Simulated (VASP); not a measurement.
# CrMo3 (Pm-3m) in VASP: a series of runs

The runs below take CrMo3 through single point, with PBEsol.

Program: VASP 6.6.1. These are calculated values, not measurements. Logs are shortened: lines on timing, memory, paths and dates and some standing lists are left out, and cuts for length are marked.

### 1 The cell of the first run

It takes space group Pm-3m (No. 221, cubic). The conventional cell has a = 3.878 Å, b = 3.878 Å, c = 3.878 Å, α = 90.00°, β = 90.00°, γ = 90.00°. Within 3.6 Å of Mo (site symmetry 4/mmm) lie 8 Mo at 2.74 Å and 4 Cr at 2.74 Å. Within 3.6 Å of Cr (site symmetry m-3m) lie 12 Mo at 2.74 Å.

### 2 Single point, PBEsol, collinear spin, ferromagnetic start

INCAR reads:

```
PREC     = Accurate       # precision mode
ENCUT    = 520            # plane-wave cutoff, eV
EDIFF    = 1E-6           # SCF threshold, eV
ISMEAR   = 0              # smearing method
SIGMA    = 0.1            # smearing width, eV
LREAL    = F              # projectors in reciprocal space
LASPH    = T              # aspherical terms in the spheres
NELM     = 150            # most SCF steps
ALGO     = Normal         # electronic algorithm
ISIF     = 2              # what is computed and relaxed
LWAVE    = F              # write WAVECAR
LCHARG   = F              # write CHGCAR
ISPIN    = 2              # spin polarisation
MAGMOM   = 0 0 0 0.52     # initial moments
LORBIT   = 11             # projections on sites
NUPDOWN  = 0.5            # fixed moment
LMAXMIX  = 4              # l up to which the mixer works
GGA      = PS             # functional
NBANDS   = 39             # bands
```

KPOINTS reads:

```
Automatic mesh
0
Gamma
  12 12 12
```

POSCAR reads:

```
CrMo3
1.0
    3.8784800205      0.0000000000      0.0000000000
    0.0000000000      3.8784800205      0.0000000000
    0.0000000000      0.0000000000      3.8784800205
Mo Cr
3 1
Direct
    0.0000000000      0.5000000000      0.5000000000
    0.5000000000      0.0000000000      0.5000000000
    0.5000000000      0.5000000000      0.0000000000
    0.0000000000      0.0000000000      0.0000000000
```

Potentials or basis: VASP PAW PBE potentials, release 64 (Mo_sv, Cr_pv).

Run with:

```console
cat potpaw_PBE.64/Mo_sv/POTCAR potpaw_PBE.64/Cr_pv/POTCAR > POTCAR
mpirun -np 1 vasp_std > vasp.out
```

OUTCAR:

```text
PREC = Accurate
   ENCUT = 520
   EDIFF = 1E-6
   ISMEAR = 0
   LREAL = F
   LASPH = T
   NELM = 150
   ISIF = 2
   ISPIN = 2
   LORBIT = 11
   NUPDOWN = 0.5
   GGA = PS

 ion  position               nearest neighbor table
   1  0.000  0.500  0.500-   2 2.74   3 2.74   4 2.74   3 2.74   4 2.74   2 2.74   4 2.74   4 2.74
                             2 2.74   3 2.74   3 2.74   2 2.74
   2  0.500  0.000  0.500-   1 2.74   3 2.74   4 2.74   3 2.74   4 2.74   1 2.74   3 2.74   3 2.74
                             1 2.74   4 2.74   4 2.74   1 2.74
   3  0.500  0.500  0.000-   1 2.74   2 2.74   4 2.74   1 2.74   2 2.74   2 2.74   4 2.74   2 2.74
                             1 2.74   4 2.74   1 2.74   4 2.74
   4  0.000  0.000  0.000-   1 2.74   2 2.74   3 2.74   1 2.74   2 2.74   1 2.74   3 2.74   1 2.74
                             2 2.74   3 2.74   2 2.74   3 2.74

  LATTYP: Found a simple cubic cell.
 ALAT       =     3.8784800205

  Lattice vectors:

 A1 = (   3.8784800205,   0.0000000000,   0.0000000000)
 A2 = (   0.0000000000,   3.8784800205,   0.0000000000)
 A3 = (   0.0000000000,   0.0000000000,   3.8784800205)

Analysis of symmetry for initial positions (statically):
=====================================================================
 Subroutine PRICEL returns:
 Original cell was already a primitive cell.

 Routine SETGRP: Setting up the symmetry group for a
 simple cubic supercell.

 Subroutine GETGRP returns: Found 48 space group operations
 (whereof 48 operations were pure point group operations)
 out of a pool of 48 trial point group operations.

The static configuration has the point symmetry O_h .

Analysis of symmetry for dynamics (positions and initial velocities):
=====================================================================
 Subroutine PRICEL returns:
 Original cell was already a primitive cell.

 Routine SETGRP: Setting up the symmetry group for a
 simple cubic supercell.

 Subroutine GETGRP returns: Found 48 space group operations
 (whereof 48 operations were pure point group operations)
 out of a pool of 48 trial point group operations.

The dynamic configuration has the point symmetry O_h .

Analysis of structural, dynamic, and magnetic symmetry:
=====================================================================
 Subroutine PRICEL returns:
 Original cell was already a primitive cell.

 Routine SETGRP: Setting up the symmetry group for a
 simple cubic supercell.

 Subroutine GETGRP returns: Found 48 space group operations
 (whereof 48 operations were pure point group operations)
 out of a pool of 48 trial point group operations.

The overall configuration has the point symmetry O_h .

 Subroutine INISYM returns: Found 48 space group operations
 (whereof 48 operations are pure point group operations),
 and found     1 'primitive' translations

----------------------------------------------------------------------------------------

                                     Primitive cell

  volume of cell :      58.3425

  direct lattice vectors                    reciprocal lattice vectors
     3.878480021  0.000000000  0.000000000     0.257832964  0.000000000  0.000000000
     0.000000000  3.878480021  0.000000000     0.000000000  0.257832964  0.000000000
     0.000000000  0.000000000  3.878480021     0.000000000  0.000000000  0.257832964

  length of vectors
     3.878480021  3.878480021  3.878480021     0.257832964  0.257832964  0.257832964

  position of ions in fractional coordinates (direct lattice)
     0.000000000  0.500000000  0.500000000
     0.500000000  0.000000000  0.500000000
     0.500000000  0.500000000  0.000000000
     0.000000000  0.000000000  0.000000000

  ion indices of the primitive-cell ions
   primitive index   ion index
                 1           1
                 2           2
                 3           3
                 4           4

----------------------------------------------------------------------------------------

 KPOINTS: Automatic mesh

Automatic generation of k-mesh.
 Grid dimensions read from file:
 generate k-points for:   12   12   12

 Generating k-lattice:

  Cartesian coordinates                     Fractional coordinates (reciprocal lattice)
     0.021486080  0.000000000  0.000000000     0.083333333  0.000000000  0.000000000
     0.000000000  0.021486080  0.000000000     0.000000000  0.083333333  0.000000000
     0.000000000  0.000000000  0.021486080     0.000000000  0.000000000  0.083333333

  Length of vectors
     0.021486080  0.021486080  0.021486080

  Shift w.r.t. Gamma in fractional coordinates (k-lattice)
     0.000000000  0.000000000  0.000000000

 Subroutine IBZKPT returns following result:
 ===========================================

 Found     84 irreducible k-points:

 Following reciprocal coordinates:
            Coordinates               Weight
  0.000000  0.000000  0.000000      1.000000
  0.083333  0.000000  0.000000      6.000000
  0.166667  0.000000  0.000000      6.000000
  0.250000  0.000000  0.000000      6.000000
  0.333333  0.000000  0.000000      6.000000
  0.416667  0.000000  0.000000      6.000000
[... 16 lines left out ...]
  0.333333  0.333333  0.000000     12.000000
  0.416667  0.333333  0.000000     24.000000
 [... further k-points ...]
   k-points           NKPTS =     84   k-points in BZ     NKDIM =     84   number of bands    NBANDS=     39
   number of dos      NEDOS =    301   number of ions     NIONS =      4
   total plane-waves  NPLWV =  27000
   dimension x,y,z NGX =    30 NGY =   30 NGZ =   30
   dimension x,y,z NGXF=    60 NGYF=   60 NGZF=   60
   ions per type =               3   1
   NGX,Y,Z   is equivalent  to a cutoff of  12.86, 12.86, 12.86 a.u.
   NGXF,Y,Z  is equivalent  to a cutoff of  25.72, 25.72, 25.72 a.u.
 SYSTEM =  unknown system
   PREC   = accura    normal or accurate (medium, high low for compatibility)
   ISTART =      0    job   : 0-new  1-cont  2-samecut
   ICHARG =      2    charge: 1-file 2-atom 10-const
   ISPIN  =      2    spin polarized calculation?
   LNONCOLLINEAR =      F non collinear calculations
   LSORBIT =      F    spin-orbit coupling
   LASPH  =      T    aspherical Exc in radial PAW
   ENCUT  =  520.0 eV  38.22 Ry    6.18 a.u.   7.21  7.21  7.21*2*pi/ulx,y,z
   NELM   =    150;   NELMIN=  2; NELMDL= -5     # of ELM steps
   EDIFF  = 0.1E-05   stopping-criterion for ELM
   LREAL  =      F    real-space projection
   EDIFFG = 0.1E-04   stopping-criterion for IOM
   NSW    =      0    number of steps for IOM
   IBRION =     -1    ionic relax: 0-MD 1-quasi-New 2-CG
   NFREE  =      0    steps in history (QN), initial steepest desc. (CG)
   ISIF   =      2    stress and relaxation
   ISYM   =      2    0-nonsym 1-usesym 2-fastsym
   POTIM  = 0.5000    time-step for ionic-motion
   TEBEG  =    0.0;   TEEND  =   0.0 temperature during run
   PSTRESS=    0.0 pullay stress
   NELECT =      54.0000    total number of electrons
   NUPDOWN=       0.5000    fix difference up-down
   EMIN   =  10.00;   EMAX   =-10.00  energy-range for DOS
   EFERMI =   0.00;   METHOD = LEGACY
   ISMEAR =     0;   SIGMA  =   0.10  broadening in eV -4-tet -1-fermi 0-gaus
   EFERMI_NEDOS =   21; number of points for ismear=-14 and -15
   IALGO  =     38    algorithm
   IMIX   =      4    mixing-type and parameters
     AMIX     =   0.40;   BMIX     =  1.00
     AMIX_MAG =   1.60;   BMIX_MAG =  1.00
  volume/ion in A,a.u.               =      14.59        98.43
  Fermi-wavevector in a.u.,A,eV,Ry     =   1.595430  3.014926 34.632244  2.545398
  Thomas-Fermi vector in A             =   2.693350
   LORBIT       =     11    0 simple, 1 ext, 2 COOP (PROOUT), +10 PAW based schemes
   GGA     = PS    functional components
   LHFCALC =     F    Hartree Fock is set to
   AEXX    =    0.0000 exact exchange contribution
   IVDW    =     0    specifies the selected vdW correction
   LEPSILON=     F    determine dielectric tensor
   LRPA    =     F    only Hartree local field effects (RPA)
 spin polarized calculation
 Gauss-broadening in eV      SIGMA  =   0.10
  energy-cutoff  :      520.00
  volume of cell :       58.34
 maximum number of plane-waves:      1596
 NGX is ok and might be reduce to    30
   NGX = 15   NGY = 15   NGZ = 15

 number of electron      53.9999981 magnetization       0.4999929

 Free energy of the ion-electron system (eV)
  ---------------------------------------------------
  ext. energy  EPLUGINS =         0.00000000
  ---------------------------------------------------
  free energy    TOTEN  =       -43.72157916 eV

  energy without entropy =      -43.69343167  energy(sigma->0) =      -43.70750542

 E-fermi :  11.7649     XC(G=0): -13.5769

 val. band max:       11.7819666597   @ k =   0.3333   0.1667   0.0833
 cond. band min:      11.7744827753   @ k =   0.3333   0.3333   0.3333
 fundamental gap:     -0.0074838843
 Fermi energy:        11.7832431866

 spin component 1

 k-point     1 :       0.0000    0.0000    0.0000
  band No.  band energies     occupation
      1     -48.7750      1.00000
      2     -48.4483      1.00000
      3     -48.4483      1.00000
      4     -31.0041      1.00000
      5     -31.0041      1.00000
      6     -31.0041      1.00000
[... 997 lines left out ...]
     38      18.6988      0.00000
     39      19.0188      0.00000

 [... further k-points ...]

 spin component 2

 k-point     1 :       0.0000    0.0000    0.0000
  band No.  band energies     occupation
      1     -48.7793      1.00000
      2     -48.4528      1.00000
      3     -48.4528      1.00000
      4     -30.5277      1.00000
      5     -30.5277      1.00000
      6     -30.5277      1.00000
[... 997 lines left out ...]
     38      18.7345      0.00000
     39      19.5765      0.00000

 [... further k-points ...]

------------------------ aborting loop because EDIFF is reached ----------------------------------------

  FORCE on cell =-STRESS in cart. coord.  units (eV):
  Direction    XX          YY          ZZ          XY          YZ          ZX
  --------------------------------------------------------------------------------------
  -------------------------------------------------------------------------------------
  Total        0.1870798      0.1870798      0.1870798      0.0000000      0.0000000     -0.0000000
  in kB        5.1375118      5.1375118      5.1375118      0.0000000      0.0000000     -0.0000000
  external PRESSURE =       5.1375118 kB  Pullay stress =       0.0000000 kB

 VOLUME and BASIS-vectors are now :
 -----------------------------------------------------------------------------
  energy-cutoff  :      520.00
  volume of cell :       58.34
      direct lattice vectors                 reciprocal lattice vectors
     3.878480021  0.000000000  0.000000000     0.257832964  0.000000000  0.000000000
     0.000000000  3.878480021  0.000000000     0.000000000  0.257832964  0.000000000
     0.000000000  0.000000000  3.878480021     0.000000000  0.000000000  0.257832964

 POSITION                                       TOTAL-FORCE (eV/Angst)
 -----------------------------------------------------------------------------------
      0.00000      1.93924      1.93924         0.000000      0.000000      0.000000
      1.93924      0.00000      1.93924         0.000000      0.000000      0.000000
      1.93924      1.93924      0.00000         0.000000      0.000000      0.000000
      0.00000      0.00000      0.00000         0.000000      0.000000      0.000000
 -----------------------------------------------------------------------------------
    total drift:                                0.000000      0.000000     -0.000000

  FREE ENERGIE OF THE ION-ELECTRON SYSTEM (eV)
  ---------------------------------------------------
  free  energy   TOTEN  =       -43.7215791618 eV

  energy  without entropy=      -43.6934316736  energy(sigma->0) =      -43.70750542

 total charge

# of ion       s       p       d       tot
------------------------------------------
    1        2.405   6.191   4.003  12.599
    2        2.405   6.191   4.003  12.599
    3        2.405   6.191   4.003  12.599
    4        0.402   6.340   4.160  10.902
--------------------------------------------------
tot          7.616  24.914  16.169  48.699

 magnetization (x)

# of ion       s       p       d       tot
------------------------------------------
    1       -0.001   0.002  -0.008  -0.008
    2       -0.001   0.002  -0.008  -0.008
    3       -0.001   0.002  -0.008  -0.008
    4        0.006   0.007   0.473   0.486
--------------------------------------------------
tot          0.002   0.012   0.449   0.463
```

Wall time 10 min (1 thread of Intel Xeon 8259CL, shared host); peak memory 0.38 GiB.

What came out:

```yaml
Free_energy: -43.7216 eV
Pressure: 0.5 GPa
Net_moment: 0.50 μB per cell
Site_moments: Mo -0.01; Cr +0.49 μB
Valence_electrons_inside_the_program's_atomic_spheres: Mo 12.60; Cr 10.90
```

Caveat: the PAW data sets were made with another functional, which shifts forces and pressure a little; the total moment is fixed, so each spin has its own Fermi level and the state may be an excited one.

### 3 Single point, PBEsol

INCAR reads:

```
SYSTEM = CrMo3
ALGO     = Fast           ! electronic algorithm
EDIFF    = 1E-6           ! SCF threshold, eV
ENCUT    = 520            ! plane-wave cutoff, eV
GGA      = PS             ! functional
ISIF     = 2              ! what is computed and relaxed
ISMEAR   = 0              ! smearing method
LASPH    = .True.         ! aspherical terms in the spheres
LCHARG   = .False.        ! write CHGCAR
LREAL    = .False.        ! projectors in reciprocal space
LWAVE    = .False.        ! write WAVECAR
NBANDS   = 35             ! bands
NELM     = 100            ! most SCF steps
PREC     = Accurate       ! precision mode
SIGMA    = 0.1            ! smearing width, eV
```

KPOINTS reads:

```
k-points
0
Gamma
  12 12 12
  0 0 0
```

POSCAR is that of step 2.

Potentials or basis: VASP PAW PBE potentials, release 64 (Mo_sv, Cr_pv).

Run with:

```console
cat potpaw_PBE.64/Mo_sv/POTCAR potpaw_PBE.64/Cr_pv/POTCAR > POTCAR
mpirun -np 1 vasp_std > vasp.out
```

Run time: 2.7 min. Hardware: 1 thread of Intel Xeon Platinum 8488C (Sapphire Rapids), shared host; peak memory 0.26 GiB.

It converged, with:

```
Free energy            : -43.7242 eV
Pressure               : 0.3 GPa
Band gap on the k mesh : zero (bands 27 and 28 overlap by 2.01 eV)
```

Levels at points of the mesh, in eV from the Fermi level:
```tsv
k point	band 25	band 26	band 27	band 28	band 29	band 30
(0.00, 0.00, 0.00)	-0.61	1.60	1.60	3.46	3.46	3.57
(0.50, 0.00, 0.00)	-1.45	0.05	0.21	0.94	0.94	1.01
(0.50, 0.50, 0.00)	-1.54	-1.54	-1.12	0.31	0.67	0.67
(0.50, 0.50, 0.50)	-0.83	-0.61	-0.61	1.32	1.32	1.32
```

Caveat: the PAW data sets were made with another functional, which shifts forces and pressure a little; the run has no spin polarisation.

[end of part 1 of 3]

The gap in the log of VASP goes by the Fermi energy; the results here count the filled bands.